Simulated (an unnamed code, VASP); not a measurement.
# Two plane-wave programs on Be2Cd2O

```
Be Cd O
1.0
    -2.36085    2.36085    4.82960
     2.36085   -2.36085    4.82960
     2.36085    2.36085   -4.82960
Be Cd O
2 2 1
Direct
  0.14952 0.14952 0.00000
  0.85048 0.85048 0.00000
  0.75000 0.25000 0.50000
  0.25000 0.75000 0.50000
  0.00000 0.00000 0.00000
```

Change from the starting cell: species swapped into the BaCd2Ge2 type (I4/mmm, No. 139).

Alike in both runs: functional PBE; k mesh 6 × 6 × 6; occupations gaussian, width 0.1 eV; collinear spin.

The unnamed code relaxed the structure, and its values are those at the end. VASP's run is a single point on that final structure, the one shown.

|  | VASP | unnamed code |
| --- | --- | --- |
| version | VASP 6.6.1 | unnamed code |
| potentials or method | VASP PAW PBE potentials, release 64 (Be, Cd, O) | scalar-relativistic, plane waves, PAW |
| plane-wave cutoff (eV) | 520 | 420 |
| valence electrons in the cell | 34 | 50 |

VASP gave:

```
gap on the k mesh at the Fermi level (eV) : none
pressure (GPa)                            : 0.4
rms of the force components (eV/Å)        : 0.001
net moment per atom (μB)                  : 0.00
```

**Question.** Which values does the unnamed code return?

**Answer.** gap on the k mesh at the Fermi level (eV): none; pressure (GPa): 0.3; rms of the force components (eV/Å): 0.009; net moment per atom (μB): 0.00.

A gap of «none» marks a metal or a gap that the smearing closes. VASP's potentials hold 34 valence electrons a cell and the unnamed code's 50, so a difference there can come from the potentials and not from the codes. The unnamed code's warnings: cell relax basis refresh, seeded moment not kept.

Cost of the runs:

|  | unnamed code | VASP |
| --- | --- | --- |
| wall time | 6.9 min | not given |
| run on | 1 thread | 1 core |
| processor | AMD EPYC 7R43 (Zen 3) | AMD EPYC 9R45 (Zen 5) |
| launch command | `dft run input.yaml --threads 1 --pin off --max-ram 2560MiB --backend cpu --events-out ev --progress --plain --runs-dir out` | `mpirun -np 1 vasp_std > vasp.out` |

Each run was timed once on a host shared with other jobs, which can slow it. The unnamed code's time covers its whole relaxation, of 35 steps. The unnamed code was a development build.
